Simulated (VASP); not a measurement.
# CdSiP2 (I-42d) in VASP: notebook

CdSiP2 is run at these levels: PBE, PBEsol, LDA; tasks: relaxation of cell and atoms.

All numbers are computed with VASP 6.6.1; they aren't measurements. Logs are shortened: lines on timing, memory, paths and dates and some standing lists are left out, and cuts for length are marked.

### Step 1. The cell of the first run

The structure is tetragonal, space group I-42d (No. 122). The conventional cell has a = 5.687 Å, b = 5.687 Å, c = 10.497 Å, α = 90.00°, β = 90.00°, γ = 90.00°. Cd (site symmetry -4) has 4 P at 2.57 Å within 3.4 Å. Within 3.0 Å of Si (site symmetry -4) lie 4 P at 2.25 Å. Within 3.0 Å of P (site symmetry 2) lie 2 Si at 2.25 Å and 2 Cd at 2.57 Å.

### Step 2. Relaxation of cell and atoms, PBE

Contents of INCAR:

```
  PREC = Accurate
  ENCUT = 500
  EDIFF = 1E-7
  ISMEAR = -1
  SIGMA = 0.02
  LREAL = F
  LASPH = T
  NELM = 120
  ALGO = Normal
  ISIF = 3
  LWAVE = F
  LCHARG = F
  GGA = PE
  IBRION = 2
  NSW = 80
  EDIFFG = -0.005
  GGA_COMPAT = F
  NELMIN = 4
```

Contents of KPOINTS:

```
regular mesh
0
Gamma
  6 6 6
```

Contents of POSCAR:

```
CdSiP2
1.0
   -2.8436137418      2.8436137418      5.2485579018
    2.8436137418     -2.8436137418      5.2485579018
    2.8436137418      2.8436137418     -5.2485579018
Cd Si P
2 2 4
Direct
    0.7500000000      0.2500000000      0.5000000000
    0.0000000000      0.0000000000      0.0000000000
    0.5000000000      0.5000000000      0.0000000000
    0.2500000000      0.7500000000      0.5000000000
    0.8750000000      0.8281283000      0.4531283000
    0.1718717000      0.6250000000      0.0468717000
    0.3750000000      0.4218717000      0.5468717000
    0.5781283000      0.1250000000      0.9531283000
```

Potentials or basis: VASP PAW PBE potentials, release 64 (Cd, Si, P).

On the command line:

```
cat potpaw_PBE.64/Cd/POTCAR potpaw_PBE.64/Si/POTCAR potpaw_PBE.64/P/POTCAR > POTCAR
mpirun -np 1 vasp_std > vasp.out
```

OUTCAR:

```text
PREC = Accurate
   ENCUT = 500
   EDIFF = 1E-7
   ISMEAR = -1
   LREAL = F
   LASPH = T
   NELM = 120
   ISIF = 3
   GGA = PE
   IBRION = 2
   NSW = 80
   EDIFFG = -0.005
   NELMIN = 4

 ion  position               nearest neighbor table
   1  0.750  0.250  0.500-   7 2.57   8 2.57   6 2.57   5 2.57
   2  0.000  0.000  0.000-   6 2.57   5 2.57   8 2.57   7 2.57
   3  0.500  0.500  0.000-   5 2.25   6 2.25   7 2.25   8 2.25
   4  0.250  0.750  0.500-   5 2.25   6 2.25   7 2.25   8 2.25
   5  0.875  0.828  0.453-   3 2.25   4 2.25   2 2.57   1 2.57
   6  0.172  0.625  0.047-   3 2.25   4 2.25   2 2.57   1 2.57
   7  0.375  0.422  0.547-   3 2.25   4 2.25   1 2.57   2 2.57
   8  0.578  0.125  0.953-   3 2.25   4 2.25   1 2.57   2 2.57

  LATTYP: Found a body centered tetragonal cell.
 ALAT       =     5.6872274836
 C/A-ratio  =     1.8457351730

  Lattice vectors:

 A1 = (  -2.8436137418,   2.8436137418,   5.2485579018)
 A2 = (   2.8436137418,  -2.8436137418,   5.2485579018)
 A3 = (   2.8436137418,   2.8436137418,  -5.2485579018)

Analysis of symmetry for initial positions (statically):
=====================================================================
 Subroutine PRICEL returns:
 Original cell was already a primitive cell.

 Routine SETGRP: Setting up the symmetry group for a
 body centered tetragonal supercell.

 Subroutine GETGRP returns: Found  8 space group operations
 (whereof  4 operations were pure point group operations)
 out of a pool of 16 trial point group operations.

The static configuration has the point symmetry S_4 .
 The point group associated with its full space group is D_2d.

Analysis of symmetry for dynamics (positions and initial velocities):
=====================================================================
 Subroutine PRICEL returns:
 Original cell was already a primitive cell.

 Routine SETGRP: Setting up the symmetry group for a
 body centered tetragonal supercell.

 Subroutine GETGRP returns: Found  8 space group operations
 (whereof  4 operations were pure point group operations)
 out of a pool of 16 trial point group operations.

The dynamic configuration has the point symmetry S_4 .
 The point group associated with its full space group is D_2d.

 Subroutine INISYM returns: Found  8 space group operations
 (whereof  4 operations are pure point group operations),
 and found     1 'primitive' translations

----------------------------------------------------------------------------------------

                                     Primitive cell

  volume of cell :     169.7623

  direct lattice vectors                    reciprocal lattice vectors
    -2.843613742  2.843613742  5.248557902     0.000000000  0.175832601  0.095264263
     2.843613742 -2.843613742  5.248557902     0.175832601  0.000000000  0.095264263
     2.843613742  2.843613742 -5.248557902     0.175832601  0.175832601  0.000000000

  length of vectors
     6.612082749  6.612082749  6.612082749     0.199980957  0.199980957  0.248664849

  position of ions in fractional coordinates (direct lattice)
     0.750000000  0.250000000  0.500000000
     0.000000000  0.000000000  0.000000000
     0.500000000  0.500000000  0.000000000
     0.250000000  0.750000000  0.500000000
     0.875000000  0.828128300  0.453128300
     0.171871700  0.625000000  0.046871700
     0.375000000  0.421871700  0.546871700
     0.578128300  0.125000000  0.953128300

  ion indices of the primitive-cell ions
   primitive index   ion index
                 1           1
                 2           2
                 3           3
                 4           4
                 5           5
                 6           6
                 7           7
                 8           8

----------------------------------------------------------------------------------------

 KPOINTS: regular mesh

Automatic generation of k-mesh.
 Grid dimensions read from file:
 generate k-points for:    6    6    6

 Generating k-lattice:

  Cartesian coordinates                     Fractional coordinates (reciprocal lattice)
     0.000000000  0.029305433  0.015877377     0.166666667  0.000000000  0.000000000
     0.029305433  0.000000000  0.015877377     0.000000000  0.166666667  0.000000000
     0.029305433  0.029305433  0.000000000     0.000000000  0.000000000  0.166666667

  Length of vectors
     0.033330160  0.033330160  0.041444141

  Shift w.r.t. Gamma in fractional coordinates (k-lattice)
     0.000000000  0.000000000  0.000000000

 Subroutine IBZKPT returns following result:
 ===========================================

 Found     30 irreducible k-points:

 Following reciprocal coordinates:
            Coordinates               Weight
  0.000000  0.000000  0.000000      1.000000
  0.166667  0.000000  0.000000      8.000000
  0.333333  0.000000 -0.000000      8.000000
  0.500000  0.000000  0.000000      4.000000
  0.166667  0.166667  0.000000      8.000000
  0.333333  0.166667 -0.000000     16.000000
[... 10 lines left out ...]
   NGX,Y,Z   is equivalent  to a cutoff of  12.07, 12.07, 12.07 a.u.
   NGXF,Y,Z  is equivalent  to a cutoff of  24.14, 24.14, 24.14 a.u.
 SYSTEM =  unknown system
   PREC   = accura    normal or accurate (medium, high low for compatibility)
   ISTART =      0    job   : 0-new  1-cont  2-samecut
   ICHARG =      2    charge: 1-file 2-atom 10-const
   ISPIN  =      1    spin polarized calculation?
   LNONCOLLINEAR =      F non collinear calculations
   LSORBIT =      F    spin-orbit coupling
   LASPH  =      T    aspherical Exc in radial PAW
   ENCUT  =  500.0 eV  36.75 Ry    6.06 a.u.  12.06 12.06 12.06*2*pi/ulx,y,z
   NELM   =    120;   NELMIN=  4; NELMDL= -5     # of ELM steps
   EDIFF  = 0.1E-06   stopping-criterion for ELM
   LREAL  =      F    real-space projection
   EDIFFG = -.5E-02   stopping-criterion for IOM
   NSW    =     80    number of steps for IOM
   IBRION =      2    ionic relax: 0-MD 1-quasi-New 2-CG
   NFREE  =      1    steps in history (QN), initial steepest desc. (CG)
   ISIF   =      3    stress and relaxation
   ISYM   =      2    0-nonsym 1-usesym 2-fastsym
   POTIM  = 0.5000    time-step for ionic-motion
   TEBEG  =    0.0;   TEEND  =   0.0 temperature during run
   PSTRESS=    0.0 pullay stress
   NELECT =      52.0000    total number of electrons
   NUPDOWN=      -1.0000    fix difference up-down
   EMIN   =  10.00;   EMAX   =-10.00  energy-range for DOS
   EFERMI =   0.00;   METHOD = LEGACY
   ISMEAR =    -1;   SIGMA  =   0.02  broadening in eV -4-tet -1-fermi 0-gaus
   EFERMI_NEDOS =   21; number of points for ismear=-14 and -15
   IALGO  =     38    algorithm
   IMIX   =      4    mixing-type and parameters
     AMIX     =   0.40;   BMIX     =  1.00
     AMIX_MAG =   1.60;   BMIX_MAG =  1.00
  volume/ion in A,a.u.               =      21.22       143.20
  Fermi-wavevector in a.u.,A,eV,Ry     =   1.103559  2.085424 16.569752  1.217842
  Thomas-Fermi vector in A             =   2.240019
   LORBIT       =      0    0 simple, 1 ext, 2 COOP (PROOUT), +10 PAW based schemes
   GGA     = PE    functional components
   LHFCALC =     F    Hartree Fock is set to
   AEXX    =    0.0000 exact exchange contribution
   IVDW    =     0    specifies the selected vdW correction
   LEPSILON=     F    determine dielectric tensor
   LRPA    =     F    only Hartree local field effects (RPA)
 conjugate gradient relaxation of ions
 non-spin polarized calculation
  energy-cutoff  :      500.00
  volume of cell :      169.76
 maximum number of plane-waves:      4352
   NGX = 25   NGY = 25   NGZ = 25

--------------------------------------- Ionic step        1  -------------------------------------------

 number of electron      51.9999997 magnetization

 Free energy of the ion-electron system (eV)
  ---------------------------------------------------
  ext. energy  EPLUGINS =         0.00000000
  ---------------------------------------------------
  free energy    TOTEN  =       -35.56673697 eV

  energy without entropy =      -35.56673697  energy(sigma->0) =      -35.56673697

------------------------ aborting loop because EDIFF is reached ----------------------------------------

  FORCE on cell =-STRESS in cart. coord.  units (eV):
  Direction    XX          YY          ZZ          XY          YZ          ZX
  --------------------------------------------------------------------------------------
  -------------------------------------------------------------------------------------
  Total        1.9115361      1.9115361      1.8233641      0.0000000      0.0000000      0.0000000
  in kB       18.0406383     18.0406383     17.2084914      0.0000000      0.0000000      0.0000000
  external PRESSURE =      17.7632560 kB  Pullay stress =       0.0000000 kB
[... 237 lines left out ...]
  energy  without entropy=      -35.5876800421  energy(sigma->0) =      -35.58768004

--------------------------------------- Ionic step        7  -------------------------------------------

 number of electron      52.0000009 magnetization

 Free energy of the ion-electron system (eV)
  ---------------------------------------------------
  ext. energy  EPLUGINS =         0.00000000
  ---------------------------------------------------
  free energy    TOTEN  =       -35.58769000 eV

  energy without entropy =      -35.58769000  energy(sigma->0) =      -35.58769000

 E-fermi :   4.2115     XC(G=0):  -9.5200

 val. band max:        3.7994875978   @ k =   0.0000   0.0000   0.0000
 cond. band min:       5.2226485979   @ k =   0.0000   0.0000   0.0000
 fundamental gap:      1.4231610001
 Fermi energy:         4.2115019992

 k-point     1 :       0.0000    0.0000    0.0000
  band No.  band energies     occupation
      1      -8.7263      2.00000
      2      -6.2884      2.00000
      3      -6.2741      2.00000
      4      -6.2741      2.00000
      5      -4.8287      2.00000
      6      -4.2700      2.00000
[... 805 lines left out ...]
     30       6.4622      0.00000
     31       6.8301      0.00000

 [... further k-points ...]

------------------------ aborting loop because EDIFF is reached ----------------------------------------

  FORCE on cell =-STRESS in cart. coord.  units (eV):
  Direction    XX          YY          ZZ          XY          YZ          ZX
  --------------------------------------------------------------------------------------
  -------------------------------------------------------------------------------------
  Total        0.0002031      0.0002031      0.0205510      0.0000000     -0.0000000      0.0000000
  in kB        0.0018747      0.0018747      0.1897367      0.0000000     -0.0000000      0.0000000
  external PRESSURE =       0.0644953 kB  Pullay stress =       0.0000000 kB
[... 23 lines left out ...]
  FREE ENERGIE OF THE ION-ELECTRON SYSTEM (eV)
  ---------------------------------------------------
  free  energy   TOTEN  =       -35.5876899952 eV

  energy  without entropy=      -35.5876899952  energy(sigma->0) =      -35.58769000

 reached required accuracy - stopping structural energy minimisation
```

It took 6.1 min on 1 thread of Intel Xeon 6975P-C (Granite Rapids), shared host; peak memory 0.41 GiB.

What came out:

* Free energy: -35.5877 eV
* Relaxed volume: 21.69 Å³/atom
* Relaxed cell: a = 6.661 Å, b = 6.661 Å, c = 6.661 Å, α = 129.06°, β = 129.06°, γ = 74.91°
* Space group after relaxing (to 0.1 Å): I-42d (No. 122)
* Energy gained by relaxing: 2.6 meV/atom
* Ionic steps: 7
* Pressure after relaxing: 0.0 GPa
* Band gap on the k mesh: 1.42 eV

The path:
```
step  energy change (eV)  largest force (eV/Å)  pressure (GPa)  volume (Å³)
   1              0.0000                0.0711            1.78       169.76
   2             -0.0152                0.0208           -0.88       175.61
   3             -0.0209                0.0098            0.00       173.56
   4             -0.0209                0.0086           -0.03       173.64
   5             -0.0209                0.0056            0.01       173.53
   6             -0.0209                0.0053            0.02       173.52
   7             -0.0210                0.0016            0.01       173.54
```

Final structure:
```xyz
8
Lattice="-2.8644 2.8644 5.2877 2.8644 -2.8644 5.2877 2.8644 2.8644 -5.2877" Properties=species:S:1:pos:R:3 pbc="T T T"
Cd    0.0000    2.8644    2.6438
Cd   -2.8644    2.8644    5.2877
Si    0.0000    0.0000    5.2877
Si    2.8644    0.0000    2.6438
P     1.1668    1.4322    6.6096
P     1.4322   -1.1668    3.9657
P     1.6976    1.4322    1.3219
P     1.4322    4.0312   -1.3219
```

A k mesh can miss the band edges.

### Step 3. Relaxation of cell and atoms, PBEsol

This run uses another cell than the first one, of 21.67 Å³/atom.

Contents of INCAR:

```
SYSTEM = CdSiP2
PREC = Accurate
ENCUT = 500
EDIFF = 1E-7
ISMEAR = -1
SIGMA = 0.02
LREAL = .FALSE.
LASPH = .TRUE.
NELM = 120
ALGO = Normal
ISIF = 3
LWAVE = .FALSE.
LCHARG = .FALSE.
GGA = PS
IBRION = 2
NSW = 80
EDIFFG = -0.005
GGA_COMPAT = .FALSE.
NELMIN = 4
```

Contents of KPOINTS:

```
Automatic mesh
0
G
  6 6 6
  0 0 0
```

Contents of POSCAR:

```
CdSiP2
1.0
   -2.8622486341      2.8622486341      5.2897350132
    2.8622486341     -2.8622486341      5.2897350132
    2.8622486341      2.8622486341     -5.2897350132
Cd Si P
2 2 4
Direct
    0.7500000000      0.2500000000      0.5000000000
    0.0000000000      0.0000000000      0.0000000000
    0.5000000000      0.5000000000      0.0000000000
    0.2500000000      0.7500000000      0.5000000000
    0.8750000000      0.8293936281      0.4543936281
    0.1706063719      0.6250000000      0.0456063719
    0.3750000000      0.4206063719      0.5456063719
    0.5793936281      0.1250000000      0.9543936281
```

Potentials or basis: VASP PAW PBE potentials, release 64 (Cd, Si, P).

On the command line:

```
cat potpaw_PBE.64/Cd/POTCAR potpaw_PBE.64/Si/POTCAR potpaw_PBE.64/P/POTCAR > POTCAR
mpirun -np 1 vasp_std > vasp.out
```

Run time: 22 min. Hardware: 1 thread of Oxide Virtual Turin-like, shared host; peak memory 0.42 GiB.

The run converged. Its results:

| Quantity | Value |
| --- | --- |
| Free energy | -38.5727 eV |
| Relaxed volume | 20.97 Å³/atom |
| Relaxed cell | a = 6.600 Å, b = 6.600 Å, c = 6.600 Å, α = 129.30°, β = 129.30°, γ = 74.52° |
| Space group after relaxing (to 0.1 Å) | I-42d (No. 122) |
| Energy gained by relaxing | 6.0 meV/atom |
| Ionic steps | 9 |
| Pressure after relaxing | 0.0 GPa |
| Band gap on the k mesh | 1.25 eV |

Step by step:
```
step  energy change (eV)  largest force (eV/Å)  pressure (GPa)  volume (Å³)
   1              0.0000                0.0900           -2.49       173.34
   2             -0.0339                0.1274            1.45       165.04
   3             -0.0455                0.1150            0.04       167.74
   4             -0.0474                0.0557            0.03       167.72
   5             -0.0480                0.0037            0.01       167.69
   6             -0.0481                0.0026           -0.01       167.74
   7             -0.0482                0.0010           -0.05       167.82
   8             -0.0482                0.0026            0.05       167.64
   9             -0.0482                0.0009            0.00       167.73
```

Final structure:
```xyz
8
Lattice="-2.8254 2.8254 5.2527 2.8254 -2.8254 5.2527 2.8254 2.8254 -5.2527" Properties=species:S:1:pos:R:3 pbc="T T T"
Cd    0.0000    2.8254    2.6264
Cd    0.0000    0.0000    0.0000
Si    0.0000    0.0000    5.2527
Si    2.8254    0.0000    2.6264
P     1.1682    1.4127    6.5659
P     1.4127   -1.1682    3.9395
P     1.6572    1.4127    1.3132
P     1.4127    3.9936   -1.3132
```

Levels at points of the mesh, in eV from the valence-band top:
| k point | band 23 | band 24 | band 25 | band 26 | band 27 | band 28 | band 29 | band 30 |
| --- | --- | --- | --- | --- | --- | --- | --- | --- |
| (0.00, 0.00, 0.00) | -2.02 | -0.25 | -0.25 | 0.00 | 1.25 | 1.93 | 1.95 | 3.27 |
| (0.50, 0.00, 0.00) | -1.83 | -1.62 | -0.97 | -0.56 | 2.44 | 2.76 | 2.88 | 3.96 |
| (0.50, 0.50, 0.00) | -0.91 | -0.91 | -0.46 | -0.46 | 1.84 | 1.84 | 2.97 | 2.97 |
| (0.50, 0.50, 0.50) | -1.88 | -1.88 | -0.80 | -0.80 | 1.82 | 1.82 | 1.90 | 1.90 |

Caveat: the PAW data sets were made with another functional, which shifts forces and pressure a little. A k mesh can miss the band edges.

### Step 4. Relaxation of cell and atoms, LDA

This run uses another cell than the first one, of 21.67 Å³/atom.

Contents of INCAR:

```
PREC = Accurate
ENCUT = 500
EDIFF = 1E-7
ISMEAR = -1
SIGMA = 0.02
LREAL = F
LASPH = T
NELM = 120
ALGO = Normal
ISIF = 3
LWAVE = F
LCHARG = F
GGA = CA
IBRION = 2
NSW = 80
EDIFFG = -0.005
GGA_COMPAT = F
NELMIN = 4
```

Contents of KPOINTS:

```
regular mesh
0
Gamma
  6 6 6
```

POSCAR is that of step 3.

Potentials or basis: VASP PAW LDA potentials, release 64 (Cd, Si, P).

On the command line:

```
cat potpaw_LDA.64/Cd/POTCAR potpaw_LDA.64/Si/POTCAR potpaw_LDA.64/P/POTCAR > POTCAR
mpirun -np 1 vasp_std > vasp.out
```

Run time: 31 min. Hardware: 1 thread of Oxide Virtual Turin-like, shared host; peak memory 0.34 GiB.

Results (log left out):

| Property | Result |
| --- | --- |
| Free energy | -40.7331 eV |
| Relaxed volume | 20.47 Å³/atom |
| Relaxed cell | a = 6.558 Å, b = 6.558 Å, c = 6.558 Å, α = 129.50°, β = 129.50°, γ = 74.20° |
| Space group after relaxing (to 0.1 Å) | I-42d (No. 122) |
| Energy gained by relaxing | 18.4 meV/atom |
| Ionic steps | 10 |
| Pressure after relaxing | 0.0 GPa |
| Band gap on the k mesh | 1.21 eV |

The path:
```csv
step,energy change (eV),largest force (eV/Å),pressure (GPa),volume (Å³)
1,0.0000,0.1429,-4.36,173.34
2,-0.0993,0.2115,2.86,158.96
3,-0.1397,0.1885,0.05,163.74
4,-0.1449,0.0881,0.04,163.71
5,-0.1465,0.0100,0.02,163.67
6,-0.1468,0.0066,-0.01,163.73
7,-0.1470,0.0022,-0.05,163.82
8,-0.1470,0.0013,-0.06,163.84
9,-0.1469,0.0028,0.08,163.59
10,-0.1470,0.0004,0.00,163.74
```

Final structure:
```
Cd Si P
1.0
    -2.79745    2.79745    5.23070
     2.79745   -2.79745    5.23070
     2.79745    2.79745   -5.23070
Cd Si P
2 2 4
Direct
  0.75000 0.25000 0.50000
  0.00000 0.00000 0.00000
  0.50000 0.50000 0.00000
  0.25000 0.75000 0.50000
  0.87500 0.83311 0.45811
  0.16689 0.62500 0.04189
  0.37500 0.41689 0.54189
  0.58311 0.12500 0.95811
```

Levels at points of the mesh, in eV from the valence-band top:
| k point | band 23 | band 24 | band 25 | band 26 | band 27 | band 28 | band 29 | band 30 |
| --- | --- | --- | --- | --- | --- | --- | --- | --- |
| (0.00, 0.00, 0.00) | -2.09 | -0.24 | -0.24 | 0.00 | 1.21 | 1.92 | 2.04 | 3.25 |
| (0.50, 0.00, 0.00) | -1.88 | -1.68 | -1.04 | -0.60 | 2.44 | 2.77 | 2.86 | 3.97 |
| (0.50, 0.50, 0.00) | -0.93 | -0.93 | -0.47 | -0.47 | 1.86 | 1.86 | 2.99 | 2.99 |
| (0.50, 0.50, 0.50) | -1.90 | -1.90 | -0.84 | -0.84 | 1.77 | 1.77 | 1.85 | 1.85 |

### Step 5. The runs side by side

| level | potentials or basis | cell | gap on the mesh (eV) | pressure (GPa) | relaxed volume (Å³/atom) |
| --- | --- | --- | --- | --- | --- |
| PBE | VASP PAW PBE potentials, release 64 (Cd, Si, P) | relaxed from a = 6.612 Å, angles 129.1, 129.1, 74.9°, 8 atoms, atomic positions A | 1.42 | 0.0 | 21.69 |
| PBEsol | VASP PAW PBE potentials, release 64 (Cd, Si, P) | relaxed from a = 6.661 Å, angles 129.1, 129.1, 74.8°, 8 atoms, atomic positions B | 1.25 | 0.0 | 20.97 |
| LDA | VASP PAW LDA potentials, release 64 (Cd, Si, P) | relaxed from a = 6.661 Å, angles 129.1, 129.1, 74.8°, 8 atoms, atomic positions B | 1.21 | 0.0 | 20.47 |

Alike in all rows: task relaxation of cell and atoms; no spin polarisation; k mesh 6 × 6 × 6; cutoff (eV) 500; smearing fermi-dirac 0.02 eV.

Caveats: the PAW data sets were made with another functional, which shifts forces and pressure a little (at least some runs).

Total energies depend on the potentials used, so only differences within one code and one set of settings carry meaning.
